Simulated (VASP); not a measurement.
Set up this calculation in VASP 6.6.1, as the native input.

```
Task                   : single point
Functional             : PBE
Dispersion             : D3(BJ)
Potentials or basis    : VASP PAW PBE potentials, release 64 (Tm_3, H), 4f in core
Cutoff                 : 500 eV
k mesh                 : 14 × 14 × 14
Occupations            : gaussian, width 0.1 eV
Spin                   : collinear spin, zero start
Starting moments       : [0.0, 0.0, 0.0, 0.0] μB
Dipole correction      : no
Further INCAR settings : ALGO = Normal; EDIFF = 1e-06; NBANDS = 18
```

The structure of TmH3 lies in POSCAR:

```
TmH3
1.0
    3.2452852507      0.0000000000      0.0000000000
    0.0000000000      3.2452852507      0.0000000000
    0.0000000000      0.0000000000      3.2452852507
Tm H
1 3
Direct
    0.0000000000      0.0000000000      0.0000000000
    0.5000000000      0.5000000000      0.0000000000
    0.5000000000      0.0000000000      0.5000000000
    0.0000000000      0.5000000000      0.5000000000
```

These files were run (other wordings do the same):

INCAR

```
  PREC = Accurate
  ENCUT = 500
  EDIFF = 1E-6
  ISMEAR = 0
  SIGMA = 0.1
  LREAL = F
  LASPH = T
  NELM = 200
  ALGO = Normal
  ISIF = 2
  LWAVE = F
  LCHARG = T
  ISPIN = 2
  MAGMOM = 0 0 0 0
  LORBIT = 11
  LMAXMIX = 6
  GGA = PE
  IVDW = 12
  LELF = T
  LVHAR = T
  NBANDS = 18
  GGA_COMPAT = F
```

KPOINTS

```
Automatic mesh
0
Gamma
  14 14 14
```

Potentials or basis: VASP PAW PBE potentials, release 64 (Tm_3, H), 4f in core.

The run is started by

```sh
$ cat potpaw_PBE.64/Tm_3/POTCAR potpaw_PBE.64/H/POTCAR > POTCAR
$ mpirun -np 1 vasp_std > vasp.out
```

Results of the run:

The pressure is -2.9 GPa and the band gap on the k mesh is zero (filled and empty bands overlap). The net moment is 0.00 μB per cell, the valence electrons inside the program's atomic spheres are Tm 8.56; H 0.55 and the dispersion energy per atom is -0.166 eV.

Caveat: the magnetic or orbital state may not be the lowest; no moment was typed at the start, so none could form; spin-orbit coupling is left out, which moves the levels of the heavy elements; the 4f electrons are frozen in the core, so they carry no moment and show no levels.

Run time: 2.3 min on 1 thread of Intel Xeon 8259CL, with other jobs on the host, peak memory 0.24 GiB.
